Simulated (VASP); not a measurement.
A run of VASP 6.6.1 is set up as follows.

INCAR

```
SYSTEM = Mg16O15
  PREC = Accurate
  ENCUT = 520
  EDIFF = 1E-6
  ISMEAR = -1
  SIGMA = 0.01
  LREAL = Auto
  LASPH = .TRUE.
  NELM = 120
  ALGO = Normal
  ISIF = 2
  LWAVE = .FALSE.
  LCHARG = .TRUE.
  GGA = CA
  LELF = .TRUE.
  LVHAR = .TRUE.
  NELECT = 120.0
  NBANDS = 82
  GGA_COMPAT = .FALSE.
```

The input KPOINTS:

```
Automatic mesh
0
Gamma
  1 1 1
  0.25 0.25 0.25
```

File POSCAR:

```
Mg16O15
1.0
   -4.2543812300      4.2543812300      4.2543812300
    4.2543812300     -4.2543812300      4.2543812300
    4.2543812300      4.2543812300     -4.2543812300
Mg O
16 15
Direct
    0.0112107100      0.0006459700      0.0000256400
   -0.0015751800      0.2504196200      0.7494869500
    0.0152018600      0.5120873100      0.5114732400
   -0.0015870800      0.7500344000      0.2498923800
    0.2494060000     -0.0009398300      0.7529199100
    0.2494052900      0.2239942600      0.5232642900
    0.2494042400      0.5238459500      0.2234886800
    0.2494075900      0.7534758100     -0.0014803500
    0.5004011800      0.0010290000      0.5008867200
    0.4875995600      0.2388392400      0.2382186900
    0.5003898300      0.5014017000      0.0004691600
    0.4836084900      0.7462923500      0.7456781000
    0.7292658500     -0.0164148200      0.2465900600
    0.7292750500      0.2471747100     -0.0169856200
    0.7695467100      0.5037263200      0.7667296800
    0.7695376900      0.7673054300      0.5031461900
   -0.0096531800      0.0010216400      0.4916025000
    0.2494019400      0.3837959800      0.3831955300
   -0.0097076300      0.4921334300      0.0004388500
   -0.0094159800      0.7461248000      0.7455012800
    0.2494069000     -0.0125691900      0.2441774100
    0.2494064500      0.2447489000     -0.0131541800
    0.2494065800      0.5078016600      0.7685762000
    0.2494062800      0.7691794300      0.5072473500
    0.5082297900      0.0049471000      0.0043241400
    0.5084615200      0.2600792400      0.7506605100
    0.5085153700      0.7512456000      0.2595499900
    0.7495456000     -0.0036115400      0.7543851900
    0.7492677900      0.2548299700      0.4956657600
    0.7492660400      0.4962497600      0.2542462300
    0.7495438600      0.7549677000     -0.0041963400
```

Potentials or basis: VASP PAW LDA potentials, release 64 (Mg, O).

The run is started by

```sh
$ cat potpaw_LDA.64/Mg/POTCAR potpaw_LDA.64/O/POTCAR > POTCAR
$ mpirun -np 1 vasp_std > vasp.out
```

(1) Predict the largest force.

Results:

(1) 0.192 eV/Å.

Caveat: the k points lie up to 1.04 Å⁻¹ apart, too coarse for converged energies, forces and pressures; the cell carries a net charge on a neutralising background, which shifts energy and pressure.

The LDA single point behind this (31 atoms in its input) needed 93 s on one MPI rank of Intel Xeon (Emerald Rapids). The host was shared with other jobs.
